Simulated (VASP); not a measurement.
# PbO (P6_3/mmc) in VASP: further runs, part 2 of 2

VASP 6.6.1. The steps go on from the part before.

## Step 3: Single point, PBEsol

File INCAR:

```
PREC     = Accurate       # precision mode
ENCUT    = 600            # plane-wave cutoff, eV
EDIFF    = 1E-6           # SCF threshold, eV
ISMEAR   = 0              # smearing method
SIGMA    = 0.001          # smearing width, eV
LREAL    = F              # projectors in reciprocal space
LASPH    = T              # aspherical terms in the spheres
NELM     = 120            # most SCF steps
ALGO     = Normal         # electronic algorithm
ISIF     = 2              # what is computed and relaxed
LWAVE    = F              # write WAVECAR
LCHARG   = F              # write CHGCAR
GGA      = PS             # functional
NBANDS   = 28             # bands
GGA_COMPAT= F
```

File KPOINTS:

```
regular mesh
0
Gamma
  6 6 4
```

File POSCAR:

```
PbO
1.0
    3.5664584724      0.0000000000      0.0000000000
   -1.7832292362      3.0886436387      0.0000000000
    0.0000000000      0.0000000000      6.4701096501
Pb O
2 2
Direct
    0.0000000000      0.0000000000      0.0000000000
    0.0000000000      0.0000000000      0.5000000000
    0.3333333333      0.6666666667      0.2500000000
    0.6666666667      0.3333333333      0.7500000000
```

Potentials or basis: VASP PAW PBE potentials, release 64 (Pb_d, O).

Launch:

```bash
$ cat potpaw_PBE.64/Pb_d/POTCAR potpaw_PBE.64/O/POTCAR > POTCAR
$ mpirun -np 1 vasp_std > vasp.out
```

OUTCAR:

```text
PREC = Accurate
   ENCUT = 600
   EDIFF = 1E-6
   ISMEAR = 0
   LREAL = F
   LASPH = T
   NELM = 120
   ISIF = 2
   GGA = PS

 ion  position               nearest neighbor table
   1  0.000  0.000  0.000-   3 2.62   4 2.62   4 2.62   3 2.62   4 2.62   3 2.62   2 3.24   2 3.24

   2  0.000  0.000  0.500-   3 2.62   4 2.62   4 2.62   3 2.62   4 2.62   3 2.62   1 3.24   1 3.24

   3  0.333  0.667  0.250-   1 2.62   2 2.62   1 2.62   2 2.62   1 2.62   2 2.62
   4  0.667  0.333  0.750-   1 2.62   2 2.62   1 2.62   2 2.62   1 2.62   2 2.62

  LATTYP: Found a hexagonal cell.
 ALAT       =     3.5664584724
 C/A-ratio  =     1.8141553309

  Lattice vectors:

 A1 = (   3.5664584724,   0.0000000000,   0.0000000000)
 A2 = (  -1.7832292362,   3.0886436387,   0.0000000000)
 A3 = (   0.0000000000,   0.0000000000,   6.4701096501)

Analysis of symmetry for initial positions (statically):
=====================================================================
 Subroutine PRICEL returns:
 Original cell was already a primitive cell.

 Routine SETGRP: Setting up the symmetry group for a
 hexagonal supercell.

 Subroutine GETGRP returns: Found 24 space group operations
 (whereof 12 operations were pure point group operations)
 out of a pool of 24 trial point group operations.

The static configuration has the point symmetry D_3d.
 The point group associated with its full space group is D_6h.

Analysis of symmetry for dynamics (positions and initial velocities):
=====================================================================
 Subroutine PRICEL returns:
 Original cell was already a primitive cell.

 Routine SETGRP: Setting up the symmetry group for a
 hexagonal supercell.

 Subroutine GETGRP returns: Found 24 space group operations
 (whereof 12 operations were pure point group operations)
 out of a pool of 24 trial point group operations.

The dynamic configuration has the point symmetry D_3d.
 The point group associated with its full space group is D_6h.

 Subroutine INISYM returns: Found 24 space group operations
 (whereof 12 operations are pure point group operations),
 and found     1 'primitive' translations

----------------------------------------------------------------------------------------

                                     Primitive cell

  volume of cell :      71.2716

  direct lattice vectors                    reciprocal lattice vectors
     3.566458472  0.000000000  0.000000000     0.280390199  0.161883357  0.000000000
    -1.783229236  3.088643639  0.000000000     0.000000000  0.323766713  0.000000000
     0.000000000  0.000000000  6.470109650     0.000000000  0.000000000  0.154556886

  length of vectors
     3.566458472  3.566458472  6.470109650     0.323766713  0.323766713  0.154556886

  position of ions in fractional coordinates (direct lattice)
     0.000000000  0.000000000  0.000000000
     0.000000000  0.000000000  0.500000000
     0.333333333  0.666666667  0.250000000
     0.666666667  0.333333333  0.750000000

  ion indices of the primitive-cell ions
   primitive index   ion index
                 1           1
                 2           2
                 3           3
                 4           4

----------------------------------------------------------------------------------------

 KPOINTS: regular mesh

Automatic generation of k-mesh.
 Grid dimensions read from file:
 generate k-points for:    6    6    4

 Generating k-lattice:

  Cartesian coordinates                     Fractional coordinates (reciprocal lattice)
     0.046731700  0.026980559  0.000000000     0.166666667  0.000000000  0.000000000
     0.000000000  0.053961119  0.000000000     0.000000000  0.166666667  0.000000000
     0.000000000  0.000000000  0.038639222     0.000000000  0.000000000  0.250000000

  Length of vectors
     0.053961119  0.053961119  0.038639222

  Shift w.r.t. Gamma in fractional coordinates (k-lattice)
     0.000000000  0.000000000  0.000000000

 Subroutine IBZKPT returns following result:
 ===========================================

 Found     21 irreducible k-points:

 Following reciprocal coordinates:
            Coordinates               Weight
  0.000000  0.000000  0.000000      1.000000
  0.166667  0.000000  0.000000      6.000000
  0.333333  0.000000  0.000000      6.000000
  0.500000  0.000000  0.000000      3.000000
  0.166667  0.166667  0.000000      6.000000
  0.333333  0.166667  0.000000     12.000000
[... 13 lines left out ...]
  0.333333  0.166667  0.500000     12.000000
  0.333333  0.333333  0.500000      2.000000
   k-points           NKPTS =     21   k-points in BZ     NKDIM =     21   number of bands    NBANDS=     28
   number of dos      NEDOS =    301   number of ions     NIONS =      4
   total plane-waves  NPLWV =  42336
   dimension x,y,z NGX =    28 NGY =   28 NGZ =   54
   dimension x,y,z NGXF=    56 NGYF=   56 NGZF=  108
   ions per type =               2   2
   NGX,Y,Z   is equivalent  to a cutoff of  13.05, 13.05, 13.88 a.u.
   NGXF,Y,Z  is equivalent  to a cutoff of  26.10, 26.10, 27.75 a.u.
 SYSTEM =  unknown system
   PREC   = accura    normal or accurate (medium, high low for compatibility)
   ISTART =      0    job   : 0-new  1-cont  2-samecut
   ICHARG =      2    charge: 1-file 2-atom 10-const
   ISPIN  =      1    spin polarized calculation?
   LNONCOLLINEAR =      F non collinear calculations
   LSORBIT =      F    spin-orbit coupling
   LASPH  =      T    aspherical Exc in radial PAW
   ENCUT  =  600.0 eV  44.10 Ry    6.64 a.u.   7.12  7.12 12.92*2*pi/ulx,y,z
   NELM   =    120;   NELMIN=  2; NELMDL= -5     # of ELM steps
   EDIFF  = 0.1E-05   stopping-criterion for ELM
   LREAL  =      F    real-space projection
   EDIFFG = 0.1E-04   stopping-criterion for IOM
   NSW    =      0    number of steps for IOM
   IBRION =     -1    ionic relax: 0-MD 1-quasi-New 2-CG
   NFREE  =      0    steps in history (QN), initial steepest desc. (CG)
   ISIF   =      2    stress and relaxation
   ISYM   =      2    0-nonsym 1-usesym 2-fastsym
   POTIM  = 0.5000    time-step for ionic-motion
   TEBEG  =    0.0;   TEEND  =   0.0 temperature during run
   PSTRESS=    0.0 pullay stress
   NELECT =      40.0000    total number of electrons
   NUPDOWN=      -1.0000    fix difference up-down
   EMIN   =  10.00;   EMAX   =-10.00  energy-range for DOS
   EFERMI =   0.00;   METHOD = LEGACY
   ISMEAR =     0;   SIGMA  =   0.00  broadening in eV -4-tet -1-fermi 0-gaus
   EFERMI_NEDOS =   21; number of points for ismear=-14 and -15
   IALGO  =     38    algorithm
   IMIX   =      4    mixing-type and parameters
     AMIX     =   0.40;   BMIX     =  1.00
     AMIX_MAG =   1.60;   BMIX_MAG =  1.00
  volume/ion in A,a.u.               =      17.82       120.24
  Fermi-wavevector in a.u.,A,eV,Ry     =   1.350380  2.551848 24.810575  1.823526
  Thomas-Fermi vector in A             =   2.477889
   LORBIT       =      0    0 simple, 1 ext, 2 COOP (PROOUT), +10 PAW based schemes
   GGA     = PS    functional components
   LHFCALC =     F    Hartree Fock is set to
   AEXX    =    0.0000 exact exchange contribution
   IVDW    =     0    specifies the selected vdW correction
   LEPSILON=     F    determine dielectric tensor
   LRPA    =     F    only Hartree local field effects (RPA)
 non-spin polarized calculation
 Gauss-broadening in eV      SIGMA  =   0.00
  energy-cutoff  :      600.00
  volume of cell :       71.27
 maximum number of plane-waves:      2418
   NGX = 15   NGY = 15   NGZ = 25

 number of electron      40.0000002 magnetization

 Free energy of the ion-electron system (eV)
  ---------------------------------------------------
  ext. energy  EPLUGINS =         0.00000000
  ---------------------------------------------------
  free energy    TOTEN  =       -21.83861760 eV

  energy without entropy =      -21.83860689  energy(sigma->0) =      -21.83861225

 E-fermi :   6.2896     XC(G=0): -10.8612

 val. band max:        6.2893430237   @ k =   0.5000   0.0000   0.0000
 cond. band min:       6.5274862237   @ k =   0.3333   0.3333   0.0000
 fundamental gap:      0.2381432000
 Fermi energy:         6.2896476424

 k-point     1 :       0.0000    0.0000    0.0000
  band No.  band energies     occupation
      1     -11.2855      2.00000
      2     -10.6644      2.00000
      3     -10.3603      2.00000
      4     -10.1265      2.00000
      5     -10.1265      2.00000
      6     -10.0877      2.00000
[... 640 lines left out ...]
     27      17.3734      0.00000
     28      17.3734      0.00000

------------------------ aborting loop because EDIFF is reached ----------------------------------------

  FORCE on cell =-STRESS in cart. coord.  units (eV):
  Direction    XX          YY          ZZ          XY          YZ          ZX
  --------------------------------------------------------------------------------------
  -------------------------------------------------------------------------------------
  Total       -0.8328545     -0.8328545     -0.9924394      0.0000000      0.0000000      0.0000000
  in kB      -18.7224685    -18.7224685    -22.3099183      0.0000000      0.0000000      0.0000000
  external PRESSURE =     -19.9182851 kB  Pullay stress =       0.0000000 kB

 VOLUME and BASIS-vectors are now :
 -----------------------------------------------------------------------------
  energy-cutoff  :      600.00
  volume of cell :       71.27
      direct lattice vectors                 reciprocal lattice vectors
     3.566458472  0.000000000  0.000000000     0.280390199  0.161883357  0.000000000
    -1.783229236  3.088643639  0.000000000     0.000000000  0.323766713  0.000000000
     0.000000000  0.000000000  6.470109650     0.000000000  0.000000000  0.154556886

 POSITION                                       TOTAL-FORCE (eV/Angst)
 -----------------------------------------------------------------------------------
      0.00000      0.00000      0.00000        -0.000000      0.000000     -0.000000
      0.00000      0.00000      3.23505        -0.000000      0.000000     -0.000000
     -0.00000      2.05910      1.61753         0.000000     -0.000000      0.000000
      1.78323      1.02955      4.85258        -0.000000      0.000000     -0.000000
 -----------------------------------------------------------------------------------
    total drift:                                0.000000     -0.000000      0.000000

  FREE ENERGIE OF THE ION-ELECTRON SYSTEM (eV)
  ---------------------------------------------------
  free  energy   TOTEN  =       -21.8386176031 eV

  energy  without entropy=      -21.8386068875  energy(sigma->0) =      -21.83861225
```

Wall time 58 s (1 thread of Intel Xeon (Emerald Rapids), shared host); peak memory 0.21 GiB.

Results:

- Free energy: -21.8386 eV
- Pressure: -2.0 GPa
- Band gap on the k mesh: zero (bands 20 and 21 overlap by 0.24 eV)

Stress tensor (GPa, compression positive):
```
-1.87  0.00  0.00
 0.00 -1.87  0.00
 0.00  0.00 -2.23
```

Caveat: semilocal functionals underestimate gaps, and a narrow one can read as zero; the PAW data sets were made with another functional, which shifts forces and pressure a little; spin-orbit coupling is left out, which moves the levels of the heavy elements.

## Step 4: Single point, r2SCAN

POSCAR is that of step 3.

File INCAR.step1:

```
PREC = Accurate ; ENCUT = 660
ISMEAR = -1 ; SIGMA = 0.02
LREAL = False ; LASPH = True
NELM = 120 ; NBANDS = 28
GGA = PE ; ALGO = Normal
EDIFF = 1E-5 ; LWAVE = True
LCHARG = False ; GGA_COMPAT = False
```

File INCAR.step2:

```
PREC = Accurate ; ENCUT = 660
EDIFF = 1E-6 ; ISMEAR = -1
SIGMA = 0.02 ; LREAL = False
LASPH = True ; NELM = 120
ALGO = Normal ; ISIF = 2
LWAVE = False ; LCHARG = True
METAGGA = R2SCAN ; LMIXTAU = True
LELF = True ; LVHAR = True
NBANDS = 28 ; ISTART = 1
GGA_COMPAT = False
```

KPOINTS is that of step 3.

Potentials or basis: VASP PAW PBE potentials, release 64 (Pb_d, O).

Launch:

```bash
$ cat potpaw_PBE.64/Pb_d/POTCAR potpaw_PBE.64/O/POTCAR > POTCAR
$ cp INCAR.step1 INCAR
$ mpirun -np 1 vasp_std > vasp.out
$ cp INCAR.step2 INCAR
$ mpirun -np 1 vasp_std > vasp.out
```

OUTCAR:

```text
PREC = Accurate
   ENCUT = 660
   EDIFF = 1E-6
   ISMEAR = -1
   LREAL = False
   LASPH = True
   NELM = 120
   ISIF = 2
   METAGGA = R2SCAN
   ISTART = 1

 ion  position               nearest neighbor table
   1  0.000  0.000  0.000-   3 2.62   4 2.62   4 2.62   3 2.62   4 2.62   3 2.62   2 3.24   2 3.24

   2  0.000  0.000  0.500-   3 2.62   4 2.62   4 2.62   3 2.62   4 2.62   3 2.62   1 3.24   1 3.24

   3  0.333  0.667  0.250-   1 2.62   2 2.62   1 2.62   2 2.62   1 2.62   2 2.62
   4  0.667  0.333  0.750-   1 2.62   2 2.62   1 2.62   2 2.62   1 2.62   2 2.62

  LATTYP: Found a hexagonal cell.
 ALAT       =     3.5664584724
 C/A-ratio  =     1.8141553309

  Lattice vectors:

 A1 = (   3.5664584724,   0.0000000000,   0.0000000000)
 A2 = (  -1.7832292362,   3.0886436387,   0.0000000000)
 A3 = (   0.0000000000,   0.0000000000,   6.4701096501)

Analysis of symmetry for initial positions (statically):
=====================================================================
 Subroutine PRICEL returns:
 Original cell was already a primitive cell.

 Routine SETGRP: Setting up the symmetry group for a
 hexagonal supercell.

 Subroutine GETGRP returns: Found 24 space group operations
 (whereof 12 operations were pure point group operations)
 out of a pool of 24 trial point group operations.

The static configuration has the point symmetry D_3d.
 The point group associated with its full space group is D_6h.

Analysis of symmetry for dynamics (positions and initial velocities):
=====================================================================
 Subroutine PRICEL returns:
 Original cell was already a primitive cell.

 Routine SETGRP: Setting up the symmetry group for a
 hexagonal supercell.

 Subroutine GETGRP returns: Found 24 space group operations
 (whereof 12 operations were pure point group operations)
[... 119 lines left out ...]
   EFERMI_NEDOS =   21; number of points for ismear=-14 and -15
   IALGO  =     38    algorithm
   IMIX   =      4    mixing-type and parameters
     AMIX     =   0.40;   BMIX     =  1.00
     AMIX_MAG =   1.60;   BMIX_MAG =  1.00
  volume/ion in A,a.u.               =      17.82       120.24
  Fermi-wavevector in a.u.,A,eV,Ry     =   1.350380  2.551848 24.810575  1.823526
  Thomas-Fermi vector in A             =   2.477889
   LORBIT       =      0    0 simple, 1 ext, 2 COOP (PROOUT), +10 PAW based schemes
   METAGGA = R2SCAN    functional components
   LHFCALC =     F    Hartree Fock is set to
   AEXX    =    0.0000 exact exchange contribution
   IVDW    =     0    specifies the selected vdW correction
   LEPSILON=     F    determine dielectric tensor
   LRPA    =     F    only Hartree local field effects (RPA)
 non-spin polarized calculation
  energy-cutoff  :      660.00
  volume of cell :       71.27
 maximum number of plane-waves:      2776
 NGX is ok and might be reduce to    30

 number of electron      40.0000007 magnetization

 Free energy of the ion-electron system (eV)
  ---------------------------------------------------
  ext. energy  EPLUGINS =         0.00000000
  ---------------------------------------------------
  free energy    TOTEN  =      -128.21159145 eV

  energy without entropy =     -128.21105461  energy(sigma->0) =     -128.21132303

 E-fermi :   6.5910     XC(G=0): -11.2379

 val. band max:        6.5610290817   @ k =   0.0000   0.0000   0.0000
 cond. band min:       6.6344047204   @ k =   0.5000   0.0000   0.0000
 fundamental gap:      0.0733756387
 Fermi energy:         6.5909872911

 k-point     1 :       0.0000    0.0000    0.0000
  band No.  band energies     occupation
      1     -12.3592      2.00000
      2     -11.8102      2.00000
      3     -11.0779      2.00000
      4     -10.8354      2.00000
      5     -10.8354      2.00000
      6     -10.7977      2.00000
[... 640 lines left out ...]
     27      18.0529      0.00000
     28      18.0529      0.00000

------------------------ aborting loop because EDIFF is reached ----------------------------------------

  FORCE on cell =-STRESS in cart. coord.  units (eV):
  Direction    XX          YY          ZZ          XY          YZ          ZX
  --------------------------------------------------------------------------------------
  -------------------------------------------------------------------------------------
  Total        0.0884820      0.0884820     -0.0073919     -0.0000000      0.0000000     -0.0000000
  in kB        1.9890649      1.9890649     -0.1661686     -0.0000000      0.0000000     -0.0000000
  external PRESSURE =       1.2706537 kB  Pullay stress =       0.0000000 kB

 VOLUME and BASIS-vectors are now :
 -----------------------------------------------------------------------------
  energy-cutoff  :      660.00
  volume of cell :       71.27
      direct lattice vectors                 reciprocal lattice vectors
     3.566458472  0.000000000  0.000000000     0.280390199  0.161883357  0.000000000
    -1.783229236  3.088643639  0.000000000     0.000000000  0.323766713  0.000000000
     0.000000000  0.000000000  6.470109650     0.000000000  0.000000000  0.154556886

 POSITION                                       TOTAL-FORCE (eV/Angst)
 -----------------------------------------------------------------------------------
      0.00000      0.00000      0.00000         0.000000      0.000000      0.000000
      0.00000      0.00000      3.23505         0.000000      0.000000      0.000000
     -0.00000      2.05910      1.61753        -0.000000     -0.000000      0.000000
      1.78323      1.02955      4.85258         0.000000     -0.000000     -0.000000
 -----------------------------------------------------------------------------------
    total drift:                               -0.000000      0.000000     -0.000000

  FREE ENERGIE OF THE ION-ELECTRON SYSTEM (eV)
  ---------------------------------------------------
  free  energy   TOTEN  =      -128.2115914549 eV

  energy  without entropy=     -128.2110546076  energy(sigma->0) =     -128.21132303
```

Wall time 4.7 min (1 thread of Intel Xeon 8481C, shared host); peak memory 0.25 GiB.

Results:

* Free energy: -128.2116 eV
* Pressure: 0.1 GPa
* Band gap on the k mesh: 0.07 eV (least direct gap 0.37 eV)

Levels at points of the mesh, in eV from the valence-band top:
```tsv
k point	band 18	band 19	band 20	band 21	band 22	band 23
(0.00, 0.00, 0.00)	-2.12	-2.12	0.00	0.37	6.54	6.54
(0.50, 0.00, 0.00)	-2.23	-1.82	-0.67	0.07	3.17	4.06
(0.00, 0.00, 0.50)	-2.32	-2.02	-2.02	3.77	3.77	7.15
(0.50, 0.00, 0.50)	-2.86	-2.41	-2.41	2.50	2.50	5.05
```

Caveat: the PAW data sets were made with another functional, which shifts forces and pressure a little; spin-orbit coupling is left out, which moves the levels of the heavy elements. A k mesh can miss the band edges.

## Step 5: Summary

| level | k mesh | cutoff (eV) | smearing | gap on the mesh (eV) | pressure (GPa) |
| --- | --- | --- | --- | --- | --- |
| PBEsol | 6 × 6 × 4, shifted | 600 | fermi-dirac 0.02 eV | 0.66 | -1.9 |
| PBEsol | 6 × 6 × 4 | 600 | gaussian 0.001 eV | none | -2.0 |
| r2SCAN | 6 × 6 × 4 | 660 | fermi-dirac 0.02 eV | 0.07 | 0.1 |

Alike in all rows: task single point; potentials or basis VASP PAW PBE potentials, release 64 (Pb_d, O); no spin polarisation; cell as given.

The pressure there spans -2.0 GPa (PBEsol) to 0.1 GPa (r2SCAN); a positive pressure means that this level wants a larger cell, a negative one a smaller.

Caveats: the PAW data sets were made with another functional, which shifts forces and pressure a little; spin-orbit coupling is left out, which moves the levels of the heavy elements; a shifted mesh leaves out Γ, where band edges can lie (at least some runs); semilocal functionals underestimate gaps, and a narrow one can read as zero (at least some runs).

Absolute energies hang on the potentials; compare differences alone.

The gap in the log of VASP goes by the Fermi energy; the results here count the filled bands.